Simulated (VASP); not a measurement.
# BaTe in VASP: further runs

BaTe is run at these levels: PBEsol; tasks: single point.

Program: VASP 6.6.1. These are calculated values, not measurements. Logs are shortened: lines on timing, memory, paths and dates and some standing lists are left out, and cuts for length are marked.

## 1. The cell of the first run

Symmetry: Fm-3m, No. 225, cubic system. The conventional cell has a = 6.977 Å, b = 6.977 Å, c = 6.977 Å, α = 90.00°, β = 90.00°, γ = 90.00°. Ba (site symmetry m-3m) has 6 Te at 3.49 Å within 4.6 Å. Te (site symmetry m-3m) has 6 Ba at 3.49 Å within 4.6 Å.

## 2. Single point, PBEsol, non-collinear spin, zero start, spin-orbit coupling

The input, INCAR:

```
PREC = Accurate
ENCUT = 520
EDIFF = 1E-6
ISMEAR = 0
SIGMA = 0.01
LREAL = False
LASPH = True
NELM = 150
ALGO = Normal
ISIF = 2
LWAVE = False
LCHARG = False
MAGMOM = 0 0 0 0 0 0
LORBIT = 11
LSORBIT = True
GGA_COMPAT = False
LORBMOM = True
GGA = PS
NBANDS = 28
```

The input, KPOINTS:

```
Automatic mesh
0
Gamma
  6 6 6
```

The input, POSCAR:

```
BaTe
1.0
    0.0000000000      3.4887307924      3.4887307924
    3.4887307924      0.0000000000      3.4887307924
    3.4887307924      3.4887307924      0.0000000000
Ba Te
1 1
Direct
    0.0000000000      0.0000000000      0.0000000000
    0.5000000000      0.5000000000      0.5000000000
```

Potentials or basis: VASP PAW PBE potentials, release 64 (Ba_sv, Te).

On the command line:

```
$ cat potpaw_PBE.64/Ba_sv/POTCAR potpaw_PBE.64/Te/POTCAR > POTCAR
$ mpirun -np 1 vasp_ncl > vasp.out
```

OUTCAR:

```text
PREC = Accurate
   ENCUT = 520
   EDIFF = 1E-6
   ISMEAR = 0
   LREAL = False
   LASPH = True
   NELM = 150
   ISIF = 2
   LORBIT = 11
   LSORBIT = True
   GGA = PS

 ion  position               nearest neighbor table
   1  0.000  0.000  0.000-   2 3.49   2 3.49   2 3.49   2 3.49   2 3.49   2 3.49
   2  0.500  0.500  0.500-   1 3.49   1 3.49   1 3.49   1 3.49   1 3.49   1 3.49

  LATTYP: Found a face centered cubic cell.
 ALAT       =     6.9774615848

  Lattice vectors:

 A1 = (   0.0000000000,   3.4887307924,   3.4887307924)
 A2 = (   3.4887307924,   0.0000000000,   3.4887307924)
 A3 = (   3.4887307924,   3.4887307924,   0.0000000000)

Analysis of symmetry for initial positions (statically):
=====================================================================
 Subroutine PRICEL returns:
 Original cell was already a primitive cell.

 Routine SETGRP: Setting up the symmetry group for a
 face centered cubic supercell.

 Subroutine GETGRP returns: Found 48 space group operations
 (whereof 48 operations were pure point group operations)
 out of a pool of 48 trial point group operations.

The static configuration has the point symmetry O_h .

Analysis of symmetry for dynamics (positions and initial velocities):
=====================================================================
 Subroutine PRICEL returns:
 Original cell was already a primitive cell.

 Routine SETGRP: Setting up the symmetry group for a
 face centered cubic supercell.

 Subroutine GETGRP returns: Found 48 space group operations
 (whereof 48 operations were pure point group operations)
 out of a pool of 48 trial point group operations.

The dynamic configuration has the point symmetry O_h .

Analysis of structural, dynamic, and magnetic symmetry:
=====================================================================
 Subroutine PRICEL returns:
 Original cell was already a primitive cell.

 Routine SETGRP: Setting up the symmetry group for a
 face centered cubic supercell.

 Subroutine GETGRP returns: Found 48 space group operations
 (whereof 48 operations were pure point group operations)
 out of a pool of 48 trial point group operations.

The overall configuration has the point symmetry O_h .

 Subroutine INISYM returns: Found 48 space group operations
 (whereof 48 operations are pure point group operations),
 and found     1 'primitive' translations

----------------------------------------------------------------------------------------

                                     Primitive cell

  volume of cell :      84.9244

  direct lattice vectors                    reciprocal lattice vectors
     0.000000000  3.488730792  3.488730792    -0.143318596  0.143318596  0.143318596
     3.488730792  0.000000000  3.488730792     0.143318596 -0.143318596  0.143318596
     3.488730792  3.488730792  0.000000000     0.143318596  0.143318596 -0.143318596

  length of vectors
     4.933810402  4.933810402  4.933810402     0.248235090  0.248235090  0.248235090

  position of ions in fractional coordinates (direct lattice)
     0.000000000  0.000000000  0.000000000
     0.500000000  0.500000000  0.500000000

  ion indices of the primitive-cell ions
   primitive index   ion index
                 1           1
                 2           2

----------------------------------------------------------------------------------------

 KPOINTS: Automatic mesh

Automatic generation of k-mesh.
 Grid dimensions read from file:
 generate k-points for:    6    6    6

 Generating k-lattice:

  Cartesian coordinates                     Fractional coordinates (reciprocal lattice)
    -0.023886433  0.023886433  0.023886433     0.166666667  0.000000000  0.000000000
     0.023886433 -0.023886433  0.023886433     0.000000000  0.166666667  0.000000000
     0.023886433  0.023886433 -0.023886433     0.000000000  0.000000000  0.166666667
[... 87 lines left out ...]

 number of electron      15.9999999 magnetization       0.0000000     -0.0000000      0.0000000

 number of electron      15.9999999 magnetization      -0.0000000      0.0000000     -0.0000000

 Free energy of the ion-electron system (eV)
  ---------------------------------------------------
  ext. energy  EPLUGINS =         0.00000000
  ---------------------------------------------------
  free energy    TOTEN  =        -9.48369194 eV

  energy without entropy =       -9.48369194  energy(sigma->0) =       -9.48369194

 E-fermi :   2.6075     XC(G=0):  -8.4510

 val. band max:        2.4891747531   @ k =   0.0000   0.0000   0.0000
 cond. band min:       3.6191619977   @ k =   0.5000   0.5000   0.0000
 fundamental gap:      1.1299872446
 Fermi energy:         2.6075329900

 k-point     1 :       0.0000    0.0000    0.0000
  band No.  band energies     occupation
      1     -24.7438      1.00000
      2     -24.7438      1.00000
      3     -11.2142      1.00000
      4     -11.2142      1.00000
      5      -9.2685      1.00000
      6      -9.2685      1.00000
[... 485 lines left out ...]
     27       8.6910      0.00000
     28       8.6910      0.00000

------------------------ aborting loop because EDIFF is reached ----------------------------------------

  FORCE on cell =-STRESS in cart. coord.  units (eV):
  Direction    XX          YY          ZZ          XY          YZ          ZX
  --------------------------------------------------------------------------------------
  -------------------------------------------------------------------------------------
  Total       -0.0590057     -0.0590057     -0.0590057     -0.0000000     -0.0000000      0.0000000
  in kB       -1.1131972     -1.1131972     -1.1131972     -0.0000000     -0.0000000      0.0000000
  external PRESSURE =      -1.1131972 kB  Pullay stress =       0.0000000 kB

 VOLUME and BASIS-vectors are now :
 -----------------------------------------------------------------------------
  energy-cutoff  :      520.00
  volume of cell :       84.92
      direct lattice vectors                 reciprocal lattice vectors
     0.000000000  3.488730792  3.488730792    -0.143318596  0.143318596  0.143318596
     3.488730792  0.000000000  3.488730792     0.143318596 -0.143318596  0.143318596
     3.488730792  3.488730792  0.000000000     0.143318596  0.143318596 -0.143318596

 POSITION                                       TOTAL-FORCE (eV/Angst)
 -----------------------------------------------------------------------------------
      0.00000      0.00000      0.00000        -0.000000     -0.000000     -0.000000
      3.48873      3.48873      3.48873         0.000000      0.000000      0.000000
 -----------------------------------------------------------------------------------
    total drift:                                0.000000     -0.000000     -0.000000

  FREE ENERGIE OF THE ION-ELECTRON SYSTEM (eV)
  ---------------------------------------------------
  free  energy   TOTEN  =        -9.4836919423 eV

  energy  without entropy=       -9.4836919423  energy(sigma->0) =       -9.48369194

 orbital moment (x)

 # of ion     p       d       tot
 ----------------------------------------
  1        -0.000   0.000   0.000
  2        -0.000   0.000  -0.000
 ----------------------------------------
           -0.000   0.000   0.000

 orbital moment (y)

 # of ion     p       d       tot
 ----------------------------------------
  1        -0.000  -0.000  -0.000
  2        -0.000  -0.000  -0.000
 ----------------------------------------
           -0.000  -0.000  -0.000

 orbital moment (z)

 # of ion     p       d       tot
 ----------------------------------------
  1         0.000   0.000   0.000
  2         0.000   0.000   0.000
 ----------------------------------------
            0.000   0.000   0.000

 Spin-Orbit-Coupling matrix elements

 Ion:    1  E_soc:     -0.3975259
 l=   1
     0.0000000    -0.0657240    -0.0657240
    -0.0657240     0.0000000    -0.0657240
    -0.0657240    -0.0657240     0.0000000
 l=   2
     0.0000000     0.0000221     0.0000000     0.0000221    -0.0005525
     0.0000221     0.0000000    -0.0004144     0.0000221    -0.0001381
     0.0000000    -0.0004144     0.0000000    -0.0004144     0.0000000
     0.0000221     0.0000221    -0.0004144     0.0000000    -0.0001381
    -0.0005525    -0.0001381     0.0000000    -0.0001381     0.0000000
 l=   3
     0.0000000     0.0000000     0.0000000     0.0000000     0.0000000     0.0000000     0.0000000
     0.0000000     0.0000000     0.0000000     0.0000000     0.0000000     0.0000000     0.0000000
     0.0000000     0.0000000     0.0000000     0.0000000     0.0000000     0.0000000     0.0000000
     0.0000000     0.0000000     0.0000000     0.0000000     0.0000000     0.0000000     0.0000000
     0.0000000     0.0000000     0.0000000     0.0000000     0.0000000     0.0000000     0.0000000
     0.0000000     0.0000000     0.0000000     0.0000000     0.0000000     0.0000000     0.0000000
     0.0000000     0.0000000     0.0000000     0.0000000     0.0000000     0.0000000     0.0000000

 Ion:    2  E_soc:     -0.1904574
 l=   1
     0.0000000    -0.0317410    -0.0317410
    -0.0317410     0.0000000    -0.0317410
    -0.0317410    -0.0317410     0.0000000
 l=   2
     0.0000000    -0.0000037     0.0000000    -0.0000037     0.0000018
    -0.0000037     0.0000000     0.0000014    -0.0000037     0.0000005
     0.0000000     0.0000014     0.0000000     0.0000014     0.0000000
    -0.0000037    -0.0000037     0.0000014     0.0000000     0.0000005
     0.0000018     0.0000005     0.0000000     0.0000005     0.0000000
 l=   3
     0.0000000     0.0000000     0.0000000     0.0000000     0.0000000     0.0000000     0.0000000
     0.0000000     0.0000000     0.0000000     0.0000000     0.0000000     0.0000000     0.0000000
     0.0000000     0.0000000     0.0000000     0.0000000     0.0000000     0.0000000     0.0000000
     0.0000000     0.0000000     0.0000000     0.0000000     0.0000000     0.0000000     0.0000000
     0.0000000     0.0000000     0.0000000     0.0000000     0.0000000     0.0000000     0.0000000
     0.0000000     0.0000000     0.0000000     0.0000000     0.0000000     0.0000000     0.0000000
     0.0000000     0.0000000     0.0000000     0.0000000     0.0000000     0.0000000     0.0000000

 total charge

# of ion       s       p       d       tot
------------------------------------------
    1        2.006   5.594   0.277   7.877
    2        1.344   2.118   0.004   3.465
--------------------------------------------------
tot          3.350   7.711   0.281  11.342

 magnetization (x)

# of ion       s       p       d       tot
------------------------------------------
    1       -0.000  -0.000   0.000  -0.000
    2        0.000   0.000  -0.000  -0.000
--------------------------------------------------
tot         -0.000  -0.000   0.000  -0.000

 magnetization (y)

# of ion       s       p       d       tot
------------------------------------------
    1        0.000  -0.000  -0.000  -0.000
    2        0.000   0.000  -0.000   0.000
--------------------------------------------------
tot          0.000   0.000  -0.000  -0.000

 magnetization (z)

# of ion       s       p       d       tot
------------------------------------------
    1       -0.000  -0.000  -0.000  -0.000
    2        0.000   0.000   0.000   0.000
--------------------------------------------------
tot         -0.000  -0.000  -0.000  -0.000
```

Run time: 62 s. Hardware: 1 thread of Intel Xeon 6975P-C (Granite Rapids), shared host; peak memory 0.5 GiB.

What came out:

| Quantity | Value |
| --- | --- |
| Free energy | -9.4837 eV |
| Pressure | -0.1 GPa |
| Net moment | 0.00 μB per cell |
| Valence electrons inside the program's atomic spheres | Ba 7.88; Te 3.46 |

Moments on the atoms (μB; x, y, z):
```
Ba  0.00 0.00 0.00
Te  0.00 0.00 0.00
```

Caveat: the PAW data sets were made with another functional, which shifts forces and pressure a little.

## 3. Single point, PBEsol, non-collinear spin, zero start, spin-orbit coupling (z stretched by -0.5 %, x and y held)

The input, INCAR:

```
SYSTEM = BaTe
ALGO = Normal
EDIFF = 1E-6
ENCUT = 520
GGA = PS
GGA_COMPAT = .False.
ISIF = 2
ISMEAR = 0
LASPH = .True.
LCHARG = .False.
LORBIT = 11
LORBMOM = .True.
LREAL = .False.
LSORBIT = .True.
LWAVE = .False.
MAGMOM = 0 0 0 0 0 0
NBANDS = 28
NELM = 150
PREC = Accurate
SIGMA = 0.01
```

The input, KPOINTS:

```
k-points
0
Gamma
  6 6 6
  0 0 0
```

The input, POSCAR:

```
BaTe
1.0
    0.0000000000      3.4713739228      3.4540170532
    3.4713739228      0.0000000000      3.4540170532
    3.4713739228      3.4713739228      0.0000000000
Ba Te
1 1
Direct
    0.0000000000      0.0000000000      0.0000000000
    0.5000000000      0.5000000000      0.5000000000
```

Potentials or basis: VASP PAW PBE potentials, release 64 (Ba_sv, Te).

On the command line:

```
$ cat potpaw_PBE.64/Ba_sv/POTCAR potpaw_PBE.64/Te/POTCAR > POTCAR
$ mpirun -np 1 vasp_ncl > vasp.out
```

Run time: 77 s. Hardware: 1 thread of Intel Xeon 6975P-C (Granite Rapids), shared host; peak memory 0.47 GiB.

The run converged. Its results:

```
Free energy                                           : -9.4812 eV
Pressure                                              : 0.5 GPa
Net moment                                            : 0.00 μB per cell
Valence electrons inside the program's atomic spheres : Ba 7.89; Te 3.47
```

Stress tensor (GPa, compression positive):
```
0.42 0.00 0.00
0.00 0.42 0.00
0.00 0.00 0.79
```

Moments on the atoms (μB; x, y, z):
```
Ba  0.00 0.00 0.00
Te  0.00 0.00 0.00
```

Caveat: the cell differs from its parent crystal (z stretched by -0.5 %, x and y held); the PAW data sets were made with another functional, which shifts forces and pressure a little.
